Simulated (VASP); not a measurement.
# Zr (Im-3m) in VASP: relaxation of cell and atoms with r2SCAN

Aim: the relaxation of cell and atoms of Zr with r2SCAN.

Program: VASP 6.6.1. These are calculated values, not measurements. Logs are shortened: lines on timing, memory, paths and dates and some standing lists are left out, and cuts for length are marked.

## Step 1: The cell of the first run

It takes space group Im-3m (No. 229, cubic). The conventional cell has a = 3.592 Å, b = 3.592 Å, c = 3.592 Å, α = 90.00°, β = 90.00°, γ = 90.00°. Within 4.1 Å of Zr (site symmetry m-3m) lie 14 Zr at 3.11 to 3.59 Å.

This isn't the form of Zr at room conditions, which is hcp.

## Step 2: Relaxation of cell and atoms, r2SCAN

POSCAR reads:

```
Zr
1.0
   -1.7959088180      1.7959088180      1.7959088180
    1.7959088180     -1.7959088180      1.7959088180
    1.7959088180      1.7959088180     -1.7959088180
Zr
1
Direct
    0.0000000000      0.0000000000      0.0000000000
```

INCAR.step1 reads:

```
PREC = Accurate
ENCUT = 600
ISMEAR = 0
SIGMA = 0.1
LREAL = False
LASPH = True
NELM = 100
GGA = PE
ALGO = Normal
EDIFF = 1E-4
LWAVE = True
LCHARG = False
```

INCAR.step2 reads:

```
PREC = Accurate
ENCUT = 600
EDIFF = 1E-6
ISMEAR = 0
SIGMA = 0.1
LREAL = False
LASPH = True
NELM = 100
ALGO = Normal
ISIF = 3
LWAVE = False
LCHARG = False
METAGGA = R2SCAN
LMIXTAU = True
IBRION = 2
NSW = 80
EDIFFG = -0.01
ISTART = 1
```

KPOINTS reads:

```
regular mesh
0
Gamma
  16 16 16
```

Potentials or basis: VASP PAW PBE potentials, release 64 (Zr_sv).

Run with:

```console
cat potpaw_PBE.64/Zr_sv/POTCAR > POTCAR
cp INCAR.step1 INCAR
mpirun -np 1 vasp_std > vasp.out
cp INCAR.step2 INCAR
mpirun -np 1 vasp_std > vasp.out
```

OUTCAR:

```text
PREC = Accurate
   ENCUT = 600
   EDIFF = 1E-6
   ISMEAR = 0
   LREAL = False
   LASPH = True
   NELM = 100
   ISIF = 3
   METAGGA = R2SCAN
   IBRION = 2
   NSW = 80
   EDIFFG = -0.01
   ISTART = 1

 ion  position               nearest neighbor table
   1  0.000  0.000  0.000-

  LATTYP: Found a body centered cubic cell.
 ALAT       =     3.5918176360

  Lattice vectors:

 A1 = (  -1.7959088180,   1.7959088180,   1.7959088180)
 A2 = (   1.7959088180,  -1.7959088180,   1.7959088180)
 A3 = (   1.7959088180,   1.7959088180,  -1.7959088180)

Analysis of symmetry for initial positions (statically):
=====================================================================
 Subroutine PRICEL returns:
 Original cell was already a primitive cell.

 Routine SETGRP: Setting up the symmetry group for a
 body centered cubic supercell.

 Subroutine GETGRP returns: Found 48 space group operations
 (whereof 48 operations were pure point group operations)
 out of a pool of 48 trial point group operations.

The static configuration has the point symmetry O_h .

Analysis of symmetry for dynamics (positions and initial velocities):
=====================================================================
 Subroutine PRICEL returns:
 Original cell was already a primitive cell.

 Routine SETGRP: Setting up the symmetry group for a
 body centered cubic supercell.

 Subroutine GETGRP returns: Found 48 space group operations
 (whereof 48 operations were pure point group operations)
 out of a pool of 48 trial point group operations.

The dynamic configuration has the point symmetry O_h .

 Subroutine INISYM returns: Found 48 space group operations
 (whereof 48 operations are pure point group operations),
 and found     1 'primitive' translations

----------------------------------------------------------------------------------------

                                     Primitive cell

  volume of cell :      23.1693

  direct lattice vectors                    reciprocal lattice vectors
    -1.795908818  1.795908818  1.795908818     0.000000000  0.278410571  0.278410571
     1.795908818 -1.795908818  1.795908818     0.278410571  0.000000000  0.278410571
     1.795908818  1.795908818 -1.795908818     0.278410571  0.278410571  0.000000000

  length of vectors
     3.110605319  3.110605319  3.110605319     0.393732006  0.393732006  0.393732006

  position of ions in fractional coordinates (direct lattice)
     0.000000000  0.000000000  0.000000000

  ion indices of the primitive-cell ions
   primitive index   ion index
                 1           1

----------------------------------------------------------------------------------------

 KPOINTS: regular mesh

Automatic generation of k-mesh.
 Grid dimensions read from file:
 generate k-points for:   16   16   16

 Generating k-lattice:

  Cartesian coordinates                     Fractional coordinates (reciprocal lattice)
     0.000000000  0.017400661  0.017400661     0.062500000  0.000000000  0.000000000
     0.017400661  0.000000000  0.017400661     0.000000000  0.062500000  0.000000000
     0.017400661  0.017400661  0.000000000     0.000000000  0.000000000  0.062500000

  Length of vectors
     0.024608250  0.024608250  0.024608250

  Shift w.r.t. Gamma in fractional coordinates (k-lattice)
     0.000000000  0.000000000  0.000000000

 Subroutine IBZKPT returns following result:
 ===========================================

 Found    145 irreducible k-points:

 Following reciprocal coordinates:
            Coordinates               Weight
  0.000000  0.000000  0.000000      1.000000
  0.062500  0.000000  0.000000     12.000000
  0.125000  0.000000  0.000000     12.000000
  0.187500  0.000000  0.000000     12.000000
  0.250000  0.000000  0.000000     12.000000
  0.312500  0.000000  0.000000     12.000000
[... 16 lines left out ...]
  0.187500  0.187500  0.000000     24.000000
  0.250000  0.187500  0.000000     48.000000
 [... further k-points ...]
   k-points           NKPTS =    145   k-points in BZ     NKDIM =    145   number of bands    NBANDS=     10
   number of dos      NEDOS =    301   number of ions     NIONS =      1
   total plane-waves  NPLWV =  21952
   dimension x,y,z NGX =    28 NGY =   28 NGZ =   28
   dimension x,y,z NGXF=    56 NGYF=   56 NGZF=   56
   ions per type =               1
   NGX,Y,Z   is equivalent  to a cutoff of  14.96, 14.96, 14.96 a.u.
   NGXF,Y,Z  is equivalent  to a cutoff of  29.93, 29.93, 29.93 a.u.
 SYSTEM =  unknown system
   PREC   = accura    normal or accurate (medium, high low for compatibility)
   ISTART =      1    job   : 0-new  1-cont  2-samecut
   ICHARG =      0    charge: 1-file 2-atom 10-const
   ISPIN  =      1    spin polarized calculation?
   LNONCOLLINEAR =      F non collinear calculations
   LSORBIT =      F    spin-orbit coupling
   LASPH  =      T    aspherical Exc in radial PAW
   ENCUT  =  600.0 eV  44.10 Ry    6.64 a.u.   6.21  6.21  6.21*2*pi/ulx,y,z
   NELM   =    100;   NELMIN=  2; NELMDL=  0     # of ELM steps
   EDIFF  = 0.1E-05   stopping-criterion for ELM
   LREAL  =      F    real-space projection
   EDIFFG = -.1E-01   stopping-criterion for IOM
   NSW    =     80    number of steps for IOM
   IBRION =      2    ionic relax: 0-MD 1-quasi-New 2-CG
   NFREE  =      1    steps in history (QN), initial steepest desc. (CG)
   ISIF   =      3    stress and relaxation
   ISYM   =      2    0-nonsym 1-usesym 2-fastsym
   POTIM  = 0.5000    time-step for ionic-motion
   TEBEG  =    0.0;   TEEND  =   0.0 temperature during run
   PSTRESS=    0.0 pullay stress
   NELECT =      12.0000    total number of electrons
   NUPDOWN=      -1.0000    fix difference up-down
   EMIN   =  10.00;   EMAX   =-10.00  energy-range for DOS
   EFERMI =   0.00;   METHOD = LEGACY
   ISMEAR =     0;   SIGMA  =   0.10  broadening in eV -4-tet -1-fermi 0-gaus
   EFERMI_NEDOS =   21; number of points for ismear=-14 and -15
   IALGO  =     38    algorithm
   IMIX   =      4    mixing-type and parameters
     AMIX     =   0.40;   BMIX     =  1.00
     AMIX_MAG =   1.60;   BMIX_MAG =  1.00
  volume/ion in A,a.u.               =      23.17       156.35
  Fermi-wavevector in a.u.,A,eV,Ry     =   1.314713  2.484447 23.517267  1.728470
  Thomas-Fermi vector in A             =   2.444947
   LORBIT       =      0    0 simple, 1 ext, 2 COOP (PROOUT), +10 PAW based schemes
   METAGGA = R2SCAN    functional components
   LHFCALC =     F    Hartree Fock is set to
   AEXX    =    0.0000 exact exchange contribution
   IVDW    =     0    specifies the selected vdW correction
   LEPSILON=     F    determine dielectric tensor
   LRPA    =     F    only Hartree local field effects (RPA)
 conjugate gradient relaxation of ions
 non-spin polarized calculation
 Gauss-broadening in eV      SIGMA  =   0.10
  energy-cutoff  :      600.00
  volume of cell :       23.17
 maximum number of plane-waves:       784
 NGX is ok and might be reduce to    28
   NGX = 13   NGY = 13   NGZ = 13

--------------------------------------- Ionic step        1  -------------------------------------------

 number of electron      12.0000000 magnetization

 Free energy of the ion-electron system (eV)
  ---------------------------------------------------
  ext. energy  EPLUGINS =         0.00000000
  ---------------------------------------------------
  free energy    TOTEN  =       -22.63344981 eV

  energy without entropy =      -22.62479179  energy(sigma->0) =      -22.62912080

------------------------ aborting loop because EDIFF is reached ----------------------------------------

  FORCE on cell =-STRESS in cart. coord.  units (eV):
  Direction    XX          YY          ZZ          XY          YZ          ZX
  --------------------------------------------------------------------------------------
  -------------------------------------------------------------------------------------
  Total       -0.1040482     -0.1040482     -0.1040482     -0.0000000     -0.0000000      0.0000000
  in kB       -7.1950258     -7.1950258     -7.1950258     -0.0000000     -0.0000000      0.0000000
  external PRESSURE =      -7.1950258 kB  Pullay stress =       0.0000000 kB
[... 55 lines left out ...]
  energy  without entropy=      -22.6247241018  energy(sigma->0) =      -22.62914091

--------------------------------------- Ionic step        3  -------------------------------------------

 number of electron      12.0000000 magnetization

 Free energy of the ion-electron system (eV)
  ---------------------------------------------------
  ext. energy  EPLUGINS =         0.00000000
  ---------------------------------------------------
  free energy    TOTEN  =       -22.63387143 eV

  energy without entropy =      -22.62512194  energy(sigma->0) =      -22.62949669

 E-fermi :   8.8799     XC(G=0): -12.0293

 val. band max:        8.8661046377   @ k =   0.3750   0.2500   0.0000
 cond. band min:       8.8806659348   @ k =  -0.3750   0.3750   0.1250
 fundamental gap:      0.0145612971
 Fermi energy:         8.8799387755

 k-point     1 :       0.0000    0.0000    0.0000
  band No.  band energies     occupation
      1     -41.2978      2.00000
      2     -18.0779      2.00000
      3     -18.0779      2.00000
      4     -18.0779      2.00000
      5       3.1446      2.00000
      6      10.1990      0.00000
      7      10.1990      0.00000
      8      10.1990      0.00000
      9      12.7573      0.00000
     10      12.7573      0.00000
[... 287 lines left out ...]
 k-point    24 :       0.2500    0.1875    0.0000
  band No.  band energies     occupation
      1     -41.1457      2.00000
      2     -18.9057      2.00000
      3     -18.4151      2.00000
      4     -18.1684      2.00000
      5       6.5243      2.00000
      6       8.3462      2.00000
      7       8.9215      0.55643
      8      12.2312      0.00000
      9      13.4860      0.00000
     10      14.8797      0.00000

 [... further k-points ...]

------------------------ aborting loop because EDIFF is reached ----------------------------------------

  FORCE on cell =-STRESS in cart. coord.  units (eV):
  Direction    XX          YY          ZZ          XY          YZ          ZX
  --------------------------------------------------------------------------------------
  -------------------------------------------------------------------------------------
  Total        0.0008239      0.0008239      0.0008239      0.0000000     -0.0000000      0.0000000
  in kB        0.0574396      0.0574396      0.0574396      0.0000000     -0.0000000      0.0000000
  external PRESSURE =       0.0574396 kB  Pullay stress =       0.0000000 kB
[... 16 lines left out ...]
  FREE ENERGIE OF THE ION-ELECTRON SYSTEM (eV)
  ---------------------------------------------------
  free  energy   TOTEN  =       -22.6338714335 eV

  energy  without entropy=      -22.6251219411  energy(sigma->0) =      -22.62949669

 reached required accuracy - stopping structural energy minimisation
```

Run time: 4.4 min. Hardware: 1 thread of AMD EPYC 9R45 (Zen 5), shared host; peak memory 0.17 GiB.

Results:

```
Free energy                           : -22.6339 eV
Relaxed volume                        : 22.98 Å³/atom
Relaxed cell                          : a = 3.102 Å, b = 3.102 Å, c = 3.102 Å, α = 109.47°, β = 109.47°, γ = 109.47°
Space group after relaxing (to 0.1 Å) : Im-3m (No. 229)
Energy gained by relaxing             : 0.4 meV/atom
Ionic steps                           : 3
Pressure after relaxing               : 0.0 GPa
Band gap on the k mesh                : zero (bands 6 and 7 overlap by 2.08 eV)
```

Step by step:
| step | energy change (eV) | largest force (eV/Å) | pressure (GPa) | volume (Å³) |
| --- | --- | --- | --- | --- |
| 1 | 0.0000 | 0.0000 | -0.72 | 23.17 |
| 2 | -0.0001 | 0.0000 | 0.64 | 22.82 |
| 3 | -0.0004 | 0.0000 | 0.01 | 22.98 |

Final structure:
```yaml
crystal:
  lattice:
    - [-1.79105, 1.79105, 1.79105]
    - [1.79105, -1.79105, 1.79105]
    - [1.79105, 1.79105, -1.79105]
  atoms:
    - { symbol: Zr, position: [0.00000, 0.00000, 0.00000] }
```

Caveat: the PAW data sets were made with another functional, which shifts forces and pressure a little.
